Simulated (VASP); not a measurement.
Crystal: BP.

```xyz
2
Lattice="0.0000 2.2690 2.2690 2.2690 0.0000 2.2690 2.2690 2.2690 0.0000" Properties=species:S:1:pos:R:3 pbc="T T T"
B     0.0000    0.0000    0.0000
P     3.4035    3.4035    3.4035
```

Base run:

| Quantity | Value |
| --- | --- |
| Program | VASP 6.6.1 |
| Functional | PBE |
| Potentials or basis | VASP PAW PBE potentials, release 64 (B, P) |
| Cutoff | 500 eV |
| k mesh | 8 × 8 × 8 |
| Occupations | gaussian, width 0.01 eV |
| Spin | no spin polarisation |

Its results: band gap on the k mesh 1.27 eV (least direct gap 3.40 eV); pressure 0.9 GPa.

The run is repeated on the same cell with these changes: functional from PBE to RPBE. What comes out?

Band gap on the k mesh 1.28 eV (least direct gap 3.39 eV); pressure 3.5 GPa.

RPBE binds less tightly than PBE, so the same cell stands under more pressure.

Caveats: the cell stands under pressure (at least some runs); the PAW data sets were made with another functional, which shifts forces and pressure a little (at least some runs).

A k mesh can miss the band edges.

Wall times with 2 atoms in the input: RPBE single point, 6.9 s; PBE single point, 9 s. They ran on one MPI rank of Intel Xeon Platinum 8259CL (Skylake/Cascade Lake). Launch command: `mpirun -np 1 vasp_std > vasp.out`. This isn't a like-for-like benchmark. The hosts were shared with other jobs.
